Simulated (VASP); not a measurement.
Runs of VASP 6.6.1 on Ca. The structure is that of space group P6_3/mmc (No. 194), or close to it. The cells are those of the table. This isn't the form of Ca at room conditions, which is fcc.

| cell | gap on the mesh (eV) | pressure (GPa) |
| --- | --- | --- |
| a = 4.099, b = 4.099, c = 6.618 Å, angles 90.0, 90.0, 120.0°, 2 atoms | none | -2.3 |
| a = 4.040, b = 4.040, c = 6.716 Å, angles 90.0, 90.0, 120.0°, 2 atoms | none | -2.1 |
| a = 4.099, b = 4.099, c = 6.324 Å, angles 90.0, 90.0, 120.0°, 2 atoms | none | (b) |
| a = 4.099, b = 4.099, c = 6.422 Å, angles 90.0, 90.0, 120.0°, 2 atoms | none | -1.9 |
| a = 4.099, b = 4.099, c = 6.520 Å, angles 90.0, 90.0, 120.0°, 2 atoms | none | -2.1 |
| a = 3.861, b = 3.861, c = 6.520 Å, angles 90.0, 90.0, 120.0°, 2 atoms | none | -0.5 |
| a = 4.099, b = 4.099, c = 6.716 Å, angles 90.0, 90.0, 120.0°, 2 atoms | none | -2.4 |
| a = 3.861, b = 3.861, c = 6.324 Å, angles 90.0, 90.0, 120.0°, 2 atoms | none | (c) |
| a = 4.040, b = 4.040, c = 6.520 Å, angles 90.0, 90.0, 120.0°, 2 atoms | none | -1.8 |
| a = 3.861, b = 3.861, c = 6.422 Å, angles 90.0, 90.0, 120.0°, 2 atoms | none | (a) |
| a = 4.040, b = 4.040, c = 6.618 Å, angles 90.0, 90.0, 120.0°, 2 atoms | none | -2.0 |

Alike in all rows: task single point; level PBEsol; potentials or basis VASP PAW PBE potentials, release 64 (Ca_sv); no spin polarisation; k mesh 12 × 12 × 8; cutoff (eV) 520; smearing gaussian 0.15 eV.

Q: Fill in the values left out.

A: (a) -0.3; (b) -1.7; (c) 0.0.

Caveats: the PAW data sets were made with another functional, which shifts forces and pressure a little.

A gap of «none» marks levels without a gap at the run's occupations.

Timing: 11 timed runs behind this (PBEsol single point; inputs of 2 atoms) needed 82 s to 2.5 min of wall time each (median 1.8 min), on one MPI rank of AMD EPYC 7R13 (Zen 3). Launch command: `mpirun -np 1 vasp_std > vasp.out`. The hosts were shared with other jobs, which can slow a run.
